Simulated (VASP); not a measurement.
# Si (a cell with a defect) in VASP: a series of runs

The runs below take Si (a cell with a defect) through single point, with PBE.

Everything below comes from runs of VASP 6.6.1. Logs are shortened: lines on timing, memory, paths and dates and some standing lists are left out, and cuts for length are marked.

## 1. The cell of the first run

The cell holds a defect, 17 atoms: a = 7.679 Å, b = 7.679 Å, c = 7.679 Å, α = 60.00°, β = 60.00°, γ = 60.00°.

## 2. Single point, PBE

Input file INCAR:

```
PREC = Accurate
ENCUT = 400
EDIFF = 1E-6
ISMEAR = 0
SIGMA = 0.05
LREAL = False
LASPH = True
NELM = 120
ALGO = Normal
ISIF = 2
LWAVE = False
LCHARG = False
GGA = PE
NBANDS = 48
GGA_COMPAT = False
```

Input file KPOINTS:

```
regular mesh
0
Gamma
  2 2 2
```

Input file POSCAR:

```
Si
1.0
    0.0000000000      5.4300000000      5.4300000000
    5.4300000000      0.0000000000      5.4300000000
    5.4300000000      5.4300000000      0.0000000000
Si
17
Direct
   -0.0064305709     -0.0063620626      0.0170935543
    0.1076146409      0.1069459484      0.1640860958
    0.0230743094      0.0236404236      0.5227864641
    0.1502766114      0.1505348066      0.6500885820
   -0.0092511971      0.5010987109      0.0014370166
    0.1208511050      0.6224523941      0.1223260589
   -0.0063423573      0.5175753223      0.4935283610
    0.1069220074      0.6648770718      0.6072735727
    0.5012139042     -0.0091277164      0.0013943831
    0.6223225599      0.1212468692      0.1222465009
    0.5173069061     -0.0063067219      0.4934951197
    0.6643279926      0.1067287293      0.6077532228
    0.4920836096      0.4924517495     -0.0084392265
    0.6162918048      0.6164183241      0.1160229282
    0.5013465009      0.5011866483      0.4904684162
    0.6224998158      0.6225499079      0.6203058932
    0.2883710866      0.2889086556      0.7879970534
```

Potentials or basis: VASP PAW PBE potentials, release 64 (Si).

Started as:

```sh
> cat potpaw_PBE.64/Si/POTCAR > POTCAR
> mpirun -np 1 vasp_std > vasp.out
```

OUTCAR:

```text
PREC = Accurate
   ENCUT = 400
   EDIFF = 1E-6
   ISMEAR = 0
   LREAL = False
   LASPH = True
   NELM = 120
   ISIF = 2
   GGA = PE

 ion  position               nearest neighbor table
   1  0.994  0.994  0.017-   6 2.33  10 2.33   4 2.35   2 2.35
   2  0.108  0.107  0.164-   3 2.30   1 2.35  17 2.47   9 2.48   5 2.48
   3  0.023  0.024  0.523-   8 2.30   2 2.30  12 2.30   4 2.39
   4  0.150  0.151  0.650-   7 2.35  11 2.35   1 2.35   3 2.39  17 2.60
   5  0.991  0.501  0.001-   6 2.33  14 2.35  17 2.40   2 2.48   8 2.48
   6  0.121  0.622  0.122-  13 2.33   1 2.33   7 2.33   5 2.33
   7  0.994  0.518  0.494-  16 2.33   6 2.33   4 2.35   8 2.35
   8  0.107  0.665  0.607-   3 2.30   7 2.35  17 2.47   5 2.48  15 2.48
   9  0.501  0.991  0.001-  10 2.33  14 2.35  17 2.40   2 2.48  12 2.48
  10  0.622  0.121  0.122-  13 2.33   1 2.33  11 2.33   9 2.33
  11  0.517  0.994  0.493-  16 2.33  10 2.33   4 2.35  12 2.35
  12  0.664  0.107  0.608-   3 2.30  11 2.35  17 2.47   9 2.48  15 2.48
  13  0.492  0.492  0.992-  10 2.33   6 2.33  16 2.33  14 2.34
  14  0.616  0.616  0.116-  13 2.34  15 2.35   5 2.35   9 2.35
  15  0.501  0.501  0.490-  16 2.33  14 2.35  17 2.40  12 2.48   8 2.48
  16  0.622  0.623  0.620-  13 2.33  11 2.33   7 2.33  15 2.33
  17  0.288  0.289  0.788-  15 2.40   5 2.40   9 2.40   8 2.47  12 2.47   2 2.47   4 2.60

  LATTYP: Found a face centered cubic cell.
 ALAT       =    10.8600000000

  Lattice vectors:

 A1 = (   0.0000000000,   5.4300000000,   5.4300000000)
 A2 = (   5.4300000000,   0.0000000000,   5.4300000000)
 A3 = (   5.4300000000,   5.4300000000,   0.0000000000)

Analysis of symmetry for initial positions (statically):
=====================================================================
 Subroutine PRICEL returns:
 Original cell was already a primitive cell.

 Routine SETGRP: Setting up the symmetry group for a
 face centered cubic supercell.

 Subroutine GETGRP returns: Found  1 space group operations
 (whereof  1 operations were pure point group operations)
 out of a pool of 48 trial point group operations.

The static configuration has the point symmetry C_1 .

Analysis of symmetry for dynamics (positions and initial velocities):
=====================================================================
 Subroutine PRICEL returns:
 Original cell was already a primitive cell.

 Routine SETGRP: Setting up the symmetry group for a
 face centered cubic supercell.

 Subroutine GETGRP returns: Found  1 space group operations
 (whereof  1 operations were pure point group operations)
 out of a pool of 48 trial point group operations.

The dynamic configuration has the point symmetry C_1 .

 Subroutine INISYM returns: Found  1 space group operations
 (whereof  1 operations are pure point group operations),
 and found     1 'primitive' translations

----------------------------------------------------------------------------------------

                                     Primitive cell

  volume of cell :     320.2060

  direct lattice vectors                    reciprocal lattice vectors
     0.000000000  5.430000000  5.430000000    -0.092081031  0.092081031  0.092081031
     5.430000000  0.000000000  5.430000000     0.092081031 -0.092081031  0.092081031
     5.430000000  5.430000000  0.000000000     0.092081031  0.092081031 -0.092081031

  length of vectors
     7.679179644  7.679179644  7.679179644     0.159489025  0.159489025  0.159489025

  position of ions in fractional coordinates (direct lattice)
     0.993569429  0.993637937  0.017093554
     0.107614641  0.106945948  0.164086096
     0.023074309  0.023640424  0.522786464
     0.150276611  0.150534807  0.650088582
     0.990748803  0.501098711  0.001437017
     0.120851105  0.622452394  0.122326059
[... 9 lines left out ...]
     0.622499816  0.622549908  0.620305893
     0.288371087  0.288908656  0.787997053

  ion indices of the primitive-cell ions
   primitive index   ion index
                 1           1
                 2           2
                 3           3
                 4           4
                 5           5
                 6           6
[... 9 lines left out ...]
                16          16
                17          17

----------------------------------------------------------------------------------------

 KPOINTS: regular mesh

Automatic generation of k-mesh.
 Grid dimensions read from file:
 generate k-points for:    2    2    2

 Generating k-lattice:

  Cartesian coordinates                     Fractional coordinates (reciprocal lattice)
    -0.046040516  0.046040516  0.046040516     0.500000000  0.000000000  0.000000000
     0.046040516 -0.046040516  0.046040516     0.000000000  0.500000000  0.000000000
     0.046040516  0.046040516 -0.046040516     0.000000000  0.000000000  0.500000000

  Length of vectors
     0.079744512  0.079744512  0.079744512

  Shift w.r.t. Gamma in fractional coordinates (k-lattice)
[... 37 lines left out ...]
   EDIFFG = 0.1E-04   stopping-criterion for IOM
   NSW    =      0    number of steps for IOM
   IBRION =     -1    ionic relax: 0-MD 1-quasi-New 2-CG
   NFREE  =      0    steps in history (QN), initial steepest desc. (CG)
   ISIF   =      2    stress and relaxation
   ISYM   =      2    0-nonsym 1-usesym 2-fastsym
   POTIM  = 0.5000    time-step for ionic-motion
   TEBEG  =    0.0;   TEEND  =   0.0 temperature during run
   PSTRESS=    0.0 pullay stress
   NELECT =      68.0000    total number of electrons
   NUPDOWN=      -1.0000    fix difference up-down
   EMIN   =  10.00;   EMAX   =-10.00  energy-range for DOS
   EFERMI =   0.00;   METHOD = LEGACY
   ISMEAR =     0;   SIGMA  =   0.05  broadening in eV -4-tet -1-fermi 0-gaus
   EFERMI_NEDOS =   21; number of points for ismear=-14 and -15
   IALGO  =     38    algorithm
   IMIX   =      4    mixing-type and parameters
     AMIX     =   0.40;   BMIX     =  1.00
     AMIX_MAG =   1.60;   BMIX_MAG =  1.00
  volume/ion in A,a.u.               =      18.84       127.11
  Fermi-wavevector in a.u.,A,eV,Ry     =   0.976715  1.845724 12.979587  0.953973
  Thomas-Fermi vector in A             =   2.107356
   LORBIT       =      0    0 simple, 1 ext, 2 COOP (PROOUT), +10 PAW based schemes
   GGA     = PE    functional components
   LHFCALC =     F    Hartree Fock is set to
   AEXX    =    0.0000 exact exchange contribution
   IVDW    =     0    specifies the selected vdW correction
   LEPSILON=     F    determine dielectric tensor
   LRPA    =     F    only Hartree local field effects (RPA)
 non-spin polarized calculation
 Gauss-broadening in eV      SIGMA  =   0.05
  energy-cutoff  :      400.00
  volume of cell :      320.21
 maximum number of plane-waves:      5817
   NGX = 25   NGY = 25   NGZ = 25

 number of electron      68.0000000 magnetization

 Free energy of the ion-electron system (eV)
  ---------------------------------------------------
  ext. energy  EPLUGINS =         0.00000000
  ---------------------------------------------------
  free energy    TOTEN  =       -87.70750886 eV

  energy without entropy =      -87.69580936  energy(sigma->0) =      -87.70165911

 E-fermi :   6.7875     XC(G=0):  -9.6957

 val. band max:        6.7324003932   @ k =   0.0000   0.0000   0.0000
 cond. band min:       6.7987366983   @ k =   0.5000   0.0000   0.5000
 fundamental gap:      0.0663363050
 Fermi energy:         6.7875111754

 k-point     1 :       0.0000    0.0000    0.0000
  band No.  band energies     occupation
      1      -6.2315      2.00000
      2      -3.8658      2.00000
      3      -3.5890      2.00000
      4      -3.5877      2.00000
      5      -3.4083      2.00000
      6      -2.7363      2.00000
[... 38 lines left out ...]
     45       8.4324      0.00000
     46       8.8819      0.00000

 k-point     2 :       0.5000    0.0000    0.0000
  band No.  band energies     occupation
      1      -5.7668      2.00000
      2      -4.9873      2.00000
      3      -3.6179      2.00000
      4      -3.3796      2.00000
      5      -3.2043      2.00000
      6      -3.0152      2.00000
[... 286 lines left out ...]
 k-point     8 :       0.5000    0.0000    0.5000
  band No.  band energies     occupation
      1      -5.6337      2.00000
      2      -4.7103      2.00000
      3      -4.0447      2.00000
      4      -3.8409      2.00000
      5      -3.7978      2.00000
      6      -3.6423      2.00000
[... 38 lines left out ...]
     45      10.2913      0.00000
     46      10.3999      0.00000
 [bands above 46 left out]

------------------------ aborting loop because EDIFF is reached ----------------------------------------

  FORCE on cell =-STRESS in cart. coord.  units (eV):
  Direction    XX          YY          ZZ          XY          YZ          ZX
  --------------------------------------------------------------------------------------
  -------------------------------------------------------------------------------------
  Total        8.7143943      8.6783919      8.7316096     -0.9908690     -0.9975303     -1.0142887
  in kB       43.6031943     43.4230530     43.6893322     -4.9578953     -4.9912255     -5.0750776
  external PRESSURE =      43.5718598 kB  Pullay stress =       0.0000000 kB

 VOLUME and BASIS-vectors are now :
 -----------------------------------------------------------------------------
  energy-cutoff  :      400.00
  volume of cell :      320.21
      direct lattice vectors                 reciprocal lattice vectors
     0.000000000  5.430000000  5.430000000    -0.092081031  0.092081031  0.092081031
     5.430000000  0.000000000  5.430000000     0.092081031 -0.092081031  0.092081031
     5.430000000  5.430000000  0.000000000     0.092081031  0.092081031 -0.092081031

 POSITION                                       TOTAL-FORCE (eV/Angst)
 -----------------------------------------------------------------------------------
      5.48827      5.48790     10.79054         0.008102      0.006154      0.005392
      1.47170      1.47534      1.16506         0.012048      0.003674      0.001707
      2.96710      2.96402      0.25366        -0.007217     -0.008362     -0.008140
      4.34739      4.34598      1.63341        -0.005368     -0.002213     -0.006768
      2.72877      5.38757      8.10073        -0.009591     -0.000344      0.003459
      4.04415      1.32045      4.03614         0.000325     -0.005506     -0.007311
[... 9 lines left out ...]
      6.74871      6.74843      6.76062        -0.004321     -0.002756     -0.003672
      5.84760      5.84468      3.13463         0.000491      0.002866     -0.004371
 -----------------------------------------------------------------------------------
    total drift:                                0.000023      0.000044     -0.000003

  FREE ENERGIE OF THE ION-ELECTRON SYSTEM (eV)
  ---------------------------------------------------
  free  energy   TOTEN  =       -87.7075088642 eV

  energy  without entropy=      -87.6958093616  energy(sigma->0) =      -87.70165911
```

Wall time 2.5 min (1 thread of Intel Xeon 8481C, shared host); peak memory 0.34 GiB.

Results:

```yaml
Free_energy: -87.7075 eV
Pressure: 4.4 GPa
Largest_force: 0.014 eV/Å
Band_gap_on_the_k_mesh: zero (bands 34 and 35 overlap by 0.08 eV)
```

Forces in eV/Å, atoms in the order of the input:
```
Si   0.008  0.006  0.005
Si   0.012  0.004  0.002
Si  -0.007 -0.008 -0.008
Si  -0.005 -0.002 -0.007
Si  -0.010  0.000  0.003
Si   0.000 -0.006 -0.007
Si   0.006 -0.003  0.008
Si   0.000  0.006  0.003
Si   0.000 -0.011  0.002
Si  -0.009  0.006 -0.009
Si   0.002  0.004  0.008
Si   0.001  0.002  0.014
Si   0.004  0.003  0.002
Si  -0.003 -0.002 -0.002
Si   0.004  0.003 -0.008
Si  -0.004 -0.003 -0.004
Si   0.000  0.003 -0.004
```

Levels at points of the mesh, in eV from the Fermi level:
| k point | band 30 | band 31 | band 32 | band 33 | band 34 | band 35 | band 36 | band 37 | band 38 | band 39 |
| --- | --- | --- | --- | --- | --- | --- | --- | --- | --- | --- |
| (0.00, 0.00, 0.00) | -1.47 | -1.14 | -0.71 | -0.71 | -0.50 | -0.06 | -0.06 | 0.25 | 0.26 | 0.78 |
| (0.50, 0.00, 0.00) | -1.46 | -1.39 | -1.36 | -0.88 | -0.17 | 0.19 | 0.70 | 0.92 | 1.05 | 1.32 |
| (0.00, 0.50, 0.00) | -1.46 | -1.39 | -1.36 | -0.88 | -0.16 | 0.19 | 0.70 | 0.92 | 1.05 | 1.32 |
| (0.00, 0.00, 0.50) | -1.47 | -1.39 | -1.36 | -0.88 | -0.17 | 0.19 | 0.70 | 0.92 | 1.05 | 1.32 |
| (0.50, 0.50, 0.50) | -1.38 | -1.37 | -1.32 | -1.31 | -0.27 | 0.37 | 0.38 | 1.18 | 1.18 | 1.21 |
| (0.50, 0.50, 0.00) | -1.95 | -1.90 | -1.72 | -0.79 | 0.01 | 0.38 | 1.29 | 1.45 | 1.56 | 1.92 |
| (0.00, 0.50, 0.50) | -1.95 | -1.90 | -1.72 | -0.79 | 0.01 | 0.38 | 1.29 | 1.46 | 1.57 | 1.91 |
| (0.50, 0.00, 0.50) | -1.95 | -1.90 | -1.72 | -0.78 | 0.01 | 0.38 | 1.29 | 1.46 | 1.57 | 1.91 |

Caveat: the k points lie up to 0.50 Å⁻¹ apart.

## 3. Single point, PBE

Input file INCAR:

```
ALGO = Normal ; EDIFF = 1E-6
ENCUT = 400 ; GGA = PE
GGA_COMPAT = False ; ISIF = 2
ISMEAR = 0 ; LASPH = True
LCHARG = True ; LELF = True
LREAL = False ; LVHAR = True
LWAVE = False ; NBANDS = 48
NELM = 120 ; PREC = Accurate
SIGMA = 0.05
```

Input file KPOINTS:

```
k-points
0
Gamma
  2 2 2
```

Input file POSCAR:

```
Si
1.0
    0.0000000000      5.4300000000      5.4300000000
    5.4300000000      0.0000000000      5.4300000000
    5.4300000000      5.4300000000      0.0000000000
Si
17
Direct
    0.0053357274     -0.0098939227      0.0057173112
    0.1193465930      0.1198453039      0.1482281768
   -0.0407544199      0.0160116943      0.5158081952
    0.1195152855      0.1196644567      0.6194484346
    0.0051776243      0.5060315838      0.0058087477
    0.1487088398      0.6195215470      0.1193653775
    0.0052757827      0.5059360037      0.4899529466
    0.1193347145      0.6484468692      0.6196347145
    0.4981262431     -0.0017750460      0.0125221915
    0.6335004604      0.1212938306      0.1260234807
    0.4982935543     -0.0019539595      0.4979681400
    0.5879171271      0.1396670350      0.6396060773
    0.5223852670      0.4949895028     -0.0051821363
    0.6333409761      0.6262695212      0.1262619705
    0.4980638122      0.5125667587      0.4981905157
    0.6334625230      0.6261175875      0.6211426335
    0.1966313996      0.2702069061      0.7699879374
```

Potentials or basis: VASP PAW PBE potentials, release 64 (Si).

Started as:

```sh
> cat potpaw_PBE.64/Si/POTCAR > POTCAR
> mpirun -np 1 vasp_std > vasp.out
```

It took 1.9 min on 1 thread of Intel Xeon 8481C, shared host; peak memory 0.34 GiB.

It converged, with:

```
Free energy            : -87.8629 eV
Pressure               : 5.0 GPa
Largest force          : 0.303 eV/Å
Band gap on the k mesh : zero (bands 34 and 35 overlap by 0.13 eV)
```

Forces in eV/Å, atoms in the order of the input:
```
Si   0.027 -0.027 -0.029
Si  -0.019 -0.098  0.018
Si  -0.065  0.064  0.065
Si   0.099  0.019  0.018
Si   0.028 -0.024 -0.026
Si   0.043 -0.044 -0.044
Si   0.024 -0.029 -0.026
Si  -0.018  0.017 -0.100
Si  -0.004 -0.035  0.005
Si   0.025 -0.024 -0.031
Si   0.036  0.003  0.006
Si  -0.092  0.093  0.091
Si   0.040 -0.040 -0.043
Si   0.028 -0.027 -0.023
Si  -0.006  0.005 -0.034
Si   0.027 -0.029 -0.023
Si  -0.175  0.176  0.174
```

Stress tensor (GPa, compression positive):
```
 4.99  0.26  0.26
 0.26  5.00 -0.26
 0.26 -0.26  5.00
```

Levels at points of the mesh, in eV from the Fermi level:
```csv
k point,band 32,band 33,band 34,band 35,band 36,band 37
"(0.00, 0.00, 0.00)",-0.78,-0.78,-0.46,-0.12,-0.12,0.10
"(0.50, 0.00, 0.00)",-1.38,-1.38,-0.35,0.42,0.42,1.06
"(0.00, 0.50, 0.00)",-1.43,-1.21,-0.23,0.28,0.77,0.82
"(0.00, 0.00, 0.50)",-1.43,-1.21,-0.23,0.28,0.77,0.82
"(0.50, 0.50, 0.50)",-1.43,-1.21,-0.23,0.28,0.77,0.82
"(0.50, 0.50, 0.00)",-1.84,-0.92,0.02,0.56,1.10,1.21
"(0.00, 0.50, 0.50)",-1.84,-0.92,0.02,0.56,1.10,1.21
"(0.50, 0.00, 0.50)",-1.84,-0.92,0.02,0.56,1.10,1.21
```

Caveat: the k points lie up to 0.50 Å⁻¹ apart.

## 4. Single point, PBE

Input file INCAR:

```
SYSTEM = Si
  PREC = Accurate
  ENCUT = 400
  EDIFF = 1E-6
  ISMEAR = 0
  SIGMA = 0.05
  LREAL = .FALSE.
  LASPH = .TRUE.
  NELM = 120
  ALGO = Normal
  ISIF = 2
  LWAVE = .FALSE.
  LCHARG = .FALSE.
  GGA = PE
  NBANDS = 48
  GGA_COMPAT = .FALSE.
```

Input file KPOINTS:

```
Automatic mesh
0
G
  2 2 2
  0 0 0
```

Input file POSCAR:

```
Si
1.0
    0.0000000000      5.4300000000      5.4300000000
    5.4300000000      0.0000000000      5.4300000000
    5.4300000000      5.4300000000      0.0000000000
Si
17
Direct
    0.0034756906     -0.0392381215      0.0171911602
    0.1177214549      0.1232899632      0.1346627072
   -0.0270150092      0.0087122468      0.5087146409
    0.1175112339      0.1235734807      0.6235766114
    0.0033961326      0.5177712707      0.0177755064
    0.1944332413      0.6017413444      0.1017424494
    0.0034752302      0.5171888582      0.4607628913
    0.1177217311      0.6346607735      0.6232922652
    0.4899700737      0.0023194291      0.0045308471
    0.6291488950      0.1075888582      0.1312326888
    0.4899502762      0.0024329650      0.5024349908
    0.6003255064      0.1330343462      0.6330358195
    0.5755707182      0.4745491713     -0.0254491713
    0.6292342541      0.6312130755      0.1312152855
    0.4899697974      0.5045292818      0.5023213628
    0.6291488029      0.6312309392      0.6075904236
   -0.0091936464      0.3364746777      0.8364743094
```

Started as:

```sh
> cat potpaw_PBE.64/Si/POTCAR > POTCAR
> mpirun -np 1 vasp_std > vasp.out
```

Run time: 1.9 min. Hardware: 1 thread of Intel Xeon 8481C, shared host; peak memory 0.34 GiB.

It converged, with:

```yaml
Free_energy: -87.7073 eV
Pressure: 4.4 GPa
Largest_force: 0.047 eV/Å
Band_gap_on_the_k_mesh: zero (bands 34 and 35 overlap by 0.07 eV)
```

Forces on the atoms (eV/Å):
```
Si  -0.010  0.014 -0.002
Si  -0.009 -0.022  0.013
Si   0.020 -0.009 -0.009
Si   0.009  0.014  0.014
Si  -0.004  0.016  0.016
Si   0.025 -0.028 -0.028
Si  -0.010 -0.002  0.014
Si  -0.009  0.013 -0.022
Si  -0.007 -0.010  0.011
Si  -0.007  0.010 -0.002
Si   0.014  0.005  0.005
Si   0.003 -0.012 -0.012
Si  -0.003  0.006  0.006
Si   0.006  0.005  0.005
Si  -0.007  0.011 -0.010
Si  -0.007 -0.002  0.010
Si  -0.003 -0.009 -0.009
```

Stress tensor (GPa, compression positive):
```
 4.35  0.49  0.49
 0.49  4.36 -0.50
 0.49 -0.50  4.36
```

Levels at points of the mesh, in eV from the Fermi level:
```tsv
k point	band 30	band 31	band 32	band 33	band 34	band 35	band 36	band 37	band 38	band 39
(0.00, 0.00, 0.00)	-1.46	-1.13	-0.71	-0.71	-0.50	-0.06	-0.05	0.26	0.26	0.78
(0.50, 0.00, 0.00)	-1.37	-1.37	-1.31	-1.31	-0.26	0.37	0.38	1.19	1.19	1.22
(0.00, 0.50, 0.00)	-1.46	-1.38	-1.36	-0.88	-0.17	0.19	0.70	0.92	1.05	1.32
(0.50, 0.50, 0.50)	-1.46	-1.39	-1.36	-0.88	-0.16	0.19	0.70	0.92	1.05	1.33
(0.50, 0.50, 0.00)	-1.95	-1.89	-1.72	-0.78	0.01	0.39	1.30	1.46	1.57	1.92
(0.00, 0.50, 0.50)	-1.95	-1.89	-1.72	-0.77	0.01	0.39	1.30	1.46	1.57	1.92
```

Caveat: the k points lie up to 0.50 Å⁻¹ apart.

## 5. Summary

| cell | gap on the mesh (eV) | pressure (GPa) | largest force (eV/Å) |
| --- | --- | --- | --- |
| as given, atomic positions A | none | 4.4 | 0.01 |
| as given, atomic positions B | none | 5.0 | 0.30 |
| as given, atomic positions C | none | 4.4 | 0.05 |

Alike in all rows: task single point; level PBE; potentials or basis VASP PAW PBE potentials, release 64 (Si); no spin polarisation; k mesh 2 × 2 × 2; cutoff (eV) 400; smearing gaussian 0.05 eV.

Caveats: all runs use coarse meshes.

Absolute energies hang on the potentials; compare differences alone.

The gap in the log of VASP goes by the Fermi energy; the results here count the filled bands.